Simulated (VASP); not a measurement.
Input of a VASP 6.6.1 run:

Contents of INCAR:

```
SYSTEM = Er4Cl
ALGO     = Normal         ! electronic algorithm
EDIFF    = 1E-6           ! SCF threshold, eV
ENCUT    = 500            ! plane-wave cutoff, eV
GGA      = PE             ! functional
GGA_COMPAT= .False.      
ISIF     = 2              ! what is computed and relaxed
ISMEAR   = 0              ! smearing method
LASPH    = .True.         ! aspherical terms in the spheres
LCHARG   = .False.        ! write CHGCAR
LMAXMIX  = 6              ! l up to which the mixer works
LREAL    = .False.        ! projectors in reciprocal space
LWAVE    = .False.        ! write WAVECAR
NBANDS   = 30             ! bands
NELM     = 200            ! most SCF steps
PREC     = Accurate       ! precision mode
SIGMA    = 0.1            ! smearing width, eV
```

KPOINTS

```
k-points
0
Gamma
  4 4 4
  0 0 0
```

The input POSCAR:

```
Er4Cl
1.0
    5.4872407600      0.0000000000      0.0000000000
    0.0000000000      5.4872407600      0.0000000000
    0.0000000000      0.0000000000      4.8515706000
Er Cl
4 1
Direct
    0.7897573800      0.5000000000      0.0000000000
    0.2102426200      0.5000000000      0.0000000000
    0.5000000000      0.2102426200      0.0000000000
    0.5000000000      0.7897573800      0.0000000000
    0.0000000000      0.0000000000      0.0000000000
```

Potentials or basis: VASP PAW PBE potentials, release 64 (Er_3, Cl), 4f in core.

Run with:

```console
$ cat potpaw_PBE.64/Er_3/POTCAR potpaw_PBE.64/Cl/POTCAR > POTCAR
$ mpirun -np 1 vasp_std > vasp.out
```

**Question.** Estimate the band gap on the k mesh.

**Answer.** Zero (an odd number of electrons rules out a gap without spin polarisation).

**Question.** Predict the largest force.

**Answer.** 3.287 eV/Å.

**Question.** What does it give for the pressure?

**Answer.** 28.7 GPa.

Forces on the atoms (eV/Å):
```
Er   3.287  0.000  0.000
Er  -3.287  0.000  0.000
Er   0.000 -3.287  0.000
Er   0.000  3.287  0.000
Cl   0.000  0.000  0.000
```

Caveat: the stress differs along the axes, from -6 to 46 GPa; spin-orbit coupling is left out, which moves the levels of the heavy elements; the 4f electrons are frozen in the core, so they carry no moment and show no levels; the run has no spin polarisation; forces of over 1 eV/Å act on the atoms, so gaps and moduli don't describe the material at rest. With open d or f shells a metallic result of PBE can be an artefact of self-interaction; +U or a hybrid may open a gap.

Run time: the PBE single point behind this (5 atoms in its input) took 77 s of wall time on one MPI rank of Intel Xeon Platinum 8259CL (Skylake/Cascade Lake). The host was shared, so the time is rough.
